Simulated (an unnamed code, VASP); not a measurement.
## One calculation of ZrB2, two programs

File INCAR:

```
SYSTEM = ZrB2
PREC = Accurate
ENCUT = 600
EDIFF = 1E-7
ISMEAR = 0
SIGMA = 0.1
LREAL = .False.
LASPH = .True.
NELM = 80
ALGO = Normal
ISIF = 3
LWAVE = .False.
LCHARG = .False.
GGA = PE
IBRION = 2
NSW = 90
EDIFFG = -0.04
```

Contents of KPOINTS:

```
regular mesh
0
Gamma
  8 8 8
  0 0 0
```

The input POSCAR:

```
ZrB2
1.0
   -1.4569196309      1.4569196309      3.5740059695
    1.4569196309     -1.4569196309      3.5740059695
    1.4569196309      1.4569196309     -3.5740059695
Zr B
1 2
Direct
    0.0000000000      0.0000000000      0.0000000000
    0.6650000000      0.6650000000      0.0000000000
    0.3350000000      0.3350000000      0.0000000000
```

Input for the unnamed code:

```yaml
crystal:
  lattice:
    - [-1.4569196309, 1.4569196309, 3.5740059695]
    - [1.4569196309, -1.4569196309, 3.5740059695]
    - [1.4569196309, 1.4569196309, -3.5740059695]
  atoms:
    - { symbol: Zr, position: [0.0, 0.0, 0.0] }
    - { symbol: B, position: [0.665, 0.665, 0.0] }
    - { symbol: B, position: [0.335, 0.335, 0.0] }
basis:
  ecutwfc: 420
kpoints:
  mp_grid: { grid: [8, 8, 8] }
hamiltonian:
  xc: pbe
scf:
  occupations: { method: gaussian, width: 0.1 }
  lower_state_search: "off"
output:
  forces: true
  stress: true
  eigenvalues: true
relax:
  adjacent_minimum: "off"
  f_tol: 0.04
  max_steps: 70
  cell: { stress_tol: 0.4 }
```

Alike in both runs: task relaxation of cell and atoms; functional PBE; k mesh 8 × 8 × 8; occupations gaussian, width 0.1 eV; no spin polarisation.

|  | VASP | unnamed code |
| --- | --- | --- |
| version | VASP 6.6.1 | unnamed code |
| potentials or method | VASP PAW PBE potentials, release 64 (Zr_sv, B), cutoff 600 eV | scalar-relativistic, plane waves, PAW |
| valence electrons in the cell | 18 | 18 |

The unnamed code gave:

* gap on the k mesh at the Fermi level, each at its own relaxed structure (eV): none
* relaxed volume (Å³/atom): 12.61
* relaxed length of the cell vector where the two differ most in proportion (Å): 3.999

**Question.** Which values does VASP return?

**Answer.** gap on the k mesh at the Fermi level, each at its own relaxed structure (eV): none; relaxed volume (Å³/atom): 12.64; relaxed length of the cell vector where the two differ most in proportion (Å): 4.001.

A gap of «none» marks a metal or a gap that the smearing closes.

The k mesh is coarse, so the values compare programs but aren't converged. Noted on VASP's run: the volume moved by over 15 %.

How long it took:

|  | unnamed code | VASP |
| --- | --- | --- |
| wall time | 50 s | not given |
| run on | 1 thread | 1 core |
| processor | not recorded | Intel Xeon 8259CL |
| launch command | `dft run input.yaml --threads 1 --pin off --max-ram 2560MiB --backend cpu --events-out ev --progress --plain --runs-dir out` | `mpirun -np 1 vasp_std > vasp.out` |

Each time is that of a single run on a shared host, so it is rough. The unnamed code's time covers its whole relaxation, of 14 steps. The unnamed code was a development build.
